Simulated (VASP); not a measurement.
# Cr (Im-3m) in VASP: a series of runs

The runs below take Cr through single point, with PBE.

All numbers are computed with VASP 6.6.1; they aren't measurements. Logs are shortened: lines on timing, memory, paths and dates and some standing lists are left out, and cuts for length are marked.

**1. The cell of the first run**

It takes space group Im-3m (No. 229, cubic). Conventional cell: a = 2.832 Å, b = 2.832 Å, c = 2.832 Å, α = 90.00°, β = 90.00°, γ = 90.00°. Within 3.2 Å of Cr (site symmetry m-3m) lie 14 Cr at 2.45 to 2.83 Å.

**2. Single point, PBE, collinear spin, ferromagnetic start**

Input file INCAR:

```
SYSTEM = Cr
ALGO = Normal
EDIFF = 1E-6
ENCUT = 500
GGA = PE
GGA_COMPAT = .FALSE.
ISIF = 2
ISMEAR = -1
ISPIN = 2
LASPH = .TRUE.
LCHARG = .FALSE.
LMAXMIX = 4
LORBIT = 11
LREAL = .FALSE.
LWAVE = .FALSE.
MAGMOM = 3
NBANDS = 16
NELM = 200
PREC = Accurate
SIGMA = 0.1
```

Input file KPOINTS:

```
k-points
0
G
  13 13 13
  0 0 0
```

Input file POSCAR:

```
Cr
1.0
   -1.4158456032      1.4158456032      1.4158456032
    1.4158456032     -1.4158456032      1.4158456032
    1.4158456032      1.4158456032     -1.4158456032
Cr
1
Direct
    0.0000000000      0.0000000000      0.0000000000
```

Potentials or basis: VASP PAW PBE potentials, release 64 (Cr_pv).

Launch:

```bash
> cat potpaw_PBE.64/Cr_pv/POTCAR > POTCAR
> mpirun -np 1 vasp_std > vasp.out
```

OUTCAR:

```text
SYSTEM = Cr
   EDIFF = 1E-6
   ENCUT = 500
   GGA = PE
   ISIF = 2
   ISMEAR = -1
   ISPIN = 2
   LASPH = .TRUE.
   LORBIT = 11
   LREAL = .FALSE.
   NELM = 200
   PREC = Accurate

 ion  position               nearest neighbor table
   1  0.000  0.000  0.000-

  LATTYP: Found a body centered cubic cell.
 ALAT       =     2.8316912064

  Lattice vectors:

 A1 = (  -1.4158456032,   1.4158456032,   1.4158456032)
 A2 = (   1.4158456032,  -1.4158456032,   1.4158456032)
 A3 = (   1.4158456032,   1.4158456032,  -1.4158456032)

Analysis of symmetry for initial positions (statically):
=====================================================================
 Subroutine PRICEL returns:
 Original cell was already a primitive cell.

 Routine SETGRP: Setting up the symmetry group for a
 body centered cubic supercell.

 Subroutine GETGRP returns: Found 48 space group operations
 (whereof 48 operations were pure point group operations)
 out of a pool of 48 trial point group operations.

The static configuration has the point symmetry O_h .

Analysis of symmetry for dynamics (positions and initial velocities):
=====================================================================
 Subroutine PRICEL returns:
 Original cell was already a primitive cell.

 Routine SETGRP: Setting up the symmetry group for a
 body centered cubic supercell.

 Subroutine GETGRP returns: Found 48 space group operations
 (whereof 48 operations were pure point group operations)
 out of a pool of 48 trial point group operations.

The dynamic configuration has the point symmetry O_h .

Analysis of structural, dynamic, and magnetic symmetry:
=====================================================================
 Subroutine PRICEL returns:
 Original cell was already a primitive cell.

 Routine SETGRP: Setting up the symmetry group for a
 body centered cubic supercell.

 Subroutine GETGRP returns: Found 48 space group operations
 (whereof 48 operations were pure point group operations)
 out of a pool of 48 trial point group operations.

The overall configuration has the point symmetry O_h .

 Subroutine INISYM returns: Found 48 space group operations
 (whereof 48 operations are pure point group operations),
 and found     1 'primitive' translations

[... 103 lines left out ...]
   NELECT =      12.0000    total number of electrons
   NUPDOWN=      -1.0000    fix difference up-down
   EMIN   =  10.00;   EMAX   =-10.00  energy-range for DOS
   EFERMI =   0.00;   METHOD = LEGACY
   ISMEAR =    -1;   SIGMA  =   0.10  broadening in eV -4-tet -1-fermi 0-gaus
   EFERMI_NEDOS =   21; number of points for ismear=-14 and -15
   IALGO  =     38    algorithm
   IMIX   =      4    mixing-type and parameters
     AMIX     =   0.40;   BMIX     =  1.00
     AMIX_MAG =   1.60;   BMIX_MAG =  1.00
  volume/ion in A,a.u.               =      11.35        76.61
  Fermi-wavevector in a.u.,A,eV,Ry     =   1.667629  3.151361 37.837603  2.780985
  Thomas-Fermi vector in A             =   2.753617
   LORBIT       =     11    0 simple, 1 ext, 2 COOP (PROOUT), +10 PAW based schemes
   GGA     = PE    functional components
   LHFCALC =     F    Hartree Fock is set to
   AEXX    =    0.0000 exact exchange contribution
   IVDW    =     0    specifies the selected vdW correction
   LEPSILON=     F    determine dielectric tensor
   LRPA    =     F    only Hartree local field effects (RPA)
 spin polarized calculation
  energy-cutoff  :      500.00
  volume of cell :       11.35
 maximum number of plane-waves:       321
 NGX is ok and might be reduce to    18

 number of electron      12.0000005 magnetization      -0.0000082

 number of electron      12.0000005 magnetization       0.0000166

 Free energy of the ion-electron system (eV)
  ---------------------------------------------------
  ext. energy  EPLUGINS =         0.00000000
  ---------------------------------------------------
  free energy    TOTEN  =        -9.52788327 eV

  energy without entropy =       -9.50723064  energy(sigma->0) =       -9.51755695

 E-fermi :  11.2269     XC(G=0): -13.7754

 val. band max:       11.0985792878   @ k =   0.3846   0.0769   0.0000
 cond. band min:      11.3298801906   @ k =  -0.3077   0.3077   0.1538
 fundamental gap:      0.2313009028
 Fermi energy:        11.2268789954

 spin component 1

 k-point     1 :       0.0000    0.0000    0.0000
  band No.  band energies     occupation
      1     -31.4891      1.00000
      2     -31.4891      1.00000
      3     -31.4891      1.00000
      4       3.3022      1.00000
      5      10.2822      0.99992
      6      10.2822      0.99992
[... 435 lines left out ...]
      5       9.0463      1.00000
      6       9.5266      1.00000
[... 8 lines left out ...]
     15      43.2243      0.00000
     16      43.8335      0.00000

 [... further k-points ...]

 spin component 2

 k-point     1 :       0.0000    0.0000    0.0000
  band No.  band energies     occupation
      1     -31.4891      1.00000
      2     -31.4891      1.00000
      3     -31.4891      1.00000
      4       3.3022      1.00000
      5      10.2822      0.99992
      6      10.2822      0.99992
[... 435 lines left out ...]
      5       9.0463      1.00000
      6       9.5266      1.00000
[... 8 lines left out ...]
     15      43.2243      0.00000
     16      43.8335      0.00000

 [... further k-points ...]

------------------------ aborting loop because EDIFF is reached ----------------------------------------

  FORCE on cell =-STRESS in cart. coord.  units (eV):
  Direction    XX          YY          ZZ          XY          YZ          ZX
  --------------------------------------------------------------------------------------
  -------------------------------------------------------------------------------------
  Total        0.2896794      0.2896794      0.2896794      0.0000000      0.0000000      0.0000000
  in kB       40.8809082     40.8809082     40.8809082      0.0000000      0.0000000      0.0000000
  external PRESSURE =      40.8809082 kB  Pullay stress =       0.0000000 kB

 VOLUME and BASIS-vectors are now :
 -----------------------------------------------------------------------------
  energy-cutoff  :      500.00
  volume of cell :       11.35
      direct lattice vectors                 reciprocal lattice vectors
    -1.415845603  1.415845603  1.415845603     0.000000000  0.353145851  0.353145851
     1.415845603 -1.415845603  1.415845603     0.353145851  0.000000000  0.353145851
     1.415845603  1.415845603 -1.415845603     0.353145851  0.353145851  0.000000000

 POSITION                                       TOTAL-FORCE (eV/Angst)
 -----------------------------------------------------------------------------------
      0.00000      0.00000      0.00000         0.000000      0.000000      0.000000
 -----------------------------------------------------------------------------------
    total drift:                                0.000000      0.000000      0.000000

  FREE ENERGIE OF THE ION-ELECTRON SYSTEM (eV)
  ---------------------------------------------------
  free  energy   TOTEN  =        -9.5278832733 eV

  energy  without entropy=       -9.5072306351  energy(sigma->0) =       -9.51755695

 total charge

# of ion       s       p       d       tot
------------------------------------------
    1        0.447   6.419   4.230  11.096

 magnetization (x)

# of ion       s       p       d       tot
------------------------------------------
    1       -0.000   0.000   0.000   0.000
```

OSZICAR:

```text
N       E                     dE             d eps       ncg     rms          rms(c)
DAV:   1     0.797047136365E+02    0.79705E+02   -0.60271E+03  5504   0.844E+02
DAV:   2    -0.816401588666E+01   -0.87869E+02   -0.83412E+02  5712   0.244E+02
DAV:   3    -0.964704351619E+01   -0.14830E+01   -0.14793E+01  6320   0.350E+01
DAV:   4    -0.965187746450E+01   -0.48339E-02   -0.48339E-02  6088   0.199E+00
DAV:   5    -0.965190972411E+01   -0.32260E-04   -0.32259E-04  6248   0.146E-01    0.187E+01
DAV:   6    -0.948430403713E+01    0.16761E+00   -0.19068E+00  5504   0.248E+01    0.392E+00
DAV:   7    -0.952678209802E+01   -0.42478E-01   -0.15907E-01  5712   0.296E+00    0.239E+00
DAV:   8    -0.953178543767E+01   -0.50033E-02   -0.69498E-03  5736   0.917E-01    0.922E-01
DAV:   9    -0.952757077315E+01    0.42147E-02   -0.21637E-03  5984   0.445E-01    0.274E-01
DAV:  10    -0.952787205298E+01   -0.30128E-03   -0.43267E-04  5752   0.171E-01    0.578E-02
DAV:  11    -0.952788787911E+01   -0.15826E-04   -0.19722E-05  6288   0.310E-02    0.226E-02
DAV:  12    -0.952788467258E+01    0.32065E-05   -0.19528E-06  4976   0.995E-03    0.544E-03
DAV:  13    -0.952788341534E+01    0.12572E-05   -0.10359E-06  4312   0.767E-03    0.142E-03
DAV:  14    -0.952788327329E+01    0.14205E-06   -0.31714E-08  2720   0.198E-03
   1 F= -.95278833E+01 E0= -.95175570E+01  d E =-.206526E-01  mag=    -0.0000
```

stdout:

```text
POSCAR found type information on POSCAR Cr
 POSCAR found :  1 types and       1 ions
 scaLAPACK will be used
 LDA part: xc-table for (Slater+PW92), standard interpolation
 POSCAR, INCAR and KPOINTS ok, starting setup
 FFT: planning ... GRIDC
 FFT: planning ... GRID_SOFT
 FFT: planning ... GRID
 WAVECAR not read
 entering main loop
```

Wall time 29 s (1 thread of Intel Xeon 8481C, shared host); peak memory 0.14 GiB.

What came out:

```
Free energy                                           : -9.5279 eV
Pressure                                              : 4.1 GPa
Band gap on the k mesh                                : zero (filled and empty bands overlap)
Net moment                                            : 0.00 μB per cell
Valence electrons inside the program's atomic spheres : Cr 11.10
```

Levels at points of the mesh, in eV from the Fermi level:
Spin up:
```csv
k point,band 2,band 3,band 4,band 5,band 6,band 7,band 8,band 9,band 10,band 11
"(0.00, 0.00, 0.00)",-42.72,-42.72,-7.92,-0.94,-0.94,-0.94,1.15,1.15,7.10,22.43
```
Spin down:
```tsv
k point	band 3	band 4	band 5	band 6	band 7	band 8	band 9	band 10
(0.00, 0.00, 0.00)	-42.72	-7.92	-0.94	-0.94	-0.94	1.15	1.15	7.10
```

Caveat: the cell stands under pressure; the moments typed at the start vanished in this run.

(Continued in part 2 of 2.)

The gap in the log of VASP goes by the Fermi energy; the results here count the filled bands.